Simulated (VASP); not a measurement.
Write the native input for VASP 6.6.1 that does the following.

```yaml
Task: single point
Functional: LDA
Potentials_or_basis: VASP PAW LDA potentials, release 64 (Pb_d, O)
Cutoff: 520 eV
k_mesh: 6 × 6 × 6
Occupations: gaussian, width 0.1 eV
Spin: collinear spin, ferromagnetic start
Starting_moments: "[0.0, 1.0] μB"
Dipole_correction: no
Further_INCAR_settings: ALGO = Normal; EDIFF = 1e-06; NBANDS = 21
```

The structure of PbO lies in POSCAR:

```
PbO
1.0
    4.8470000000      0.0000000000      0.0000000000
    0.0000000000      4.8470000000      0.0000000000
    0.0000000000      0.0000000000      4.8470000000
Pb O
1 1
Direct
    0.0000000000      0.0000000000      0.0000000000
    0.5000000000      0.5000000000      0.5000000000
```

These files were run (other wordings do the same):

INCAR

```
ALGO = Normal
EDIFF = 1E-6
ENCUT = 520
GGA_COMPAT = False
ISIF = 2
ISMEAR = 0
ISPIN = 2
LASPH = True
LCHARG = False
LORBIT = 11
LREAL = False
LWAVE = False
MAGMOM = 0 1
NBANDS = 21
NELM = 200
PREC = Accurate
SIGMA = 0.1
```

KPOINTS

```
k-points
0
Gamma
  6 6 6
```

Potentials or basis: VASP PAW LDA potentials, release 64 (Pb_d, O).

Launch:

```sh
$ cat potpaw_LDA.64/Pb_d/POTCAR potpaw_LDA.64/O/POTCAR > POTCAR
$ mpirun -np 1 vasp_std > vasp.out
```

It gave:

| Item | Value |
| --- | --- |
| Pressure | -6.8 GPa |
| Band gap on the k mesh | zero (filled and empty bands overlap) |
| Net moment | 0.00 μB per cell |
| Valence electrons inside the program's atomic spheres | Pb 11.65; O 4.64 |

Caveat: spin-orbit coupling is left out, which moves the levels of the heavy elements.

Wall time 69 s on 1 thread of Intel(R) Xeon(R) Processor (Emerald Rapids), on a shared host, peak memory 0.23 GiB.
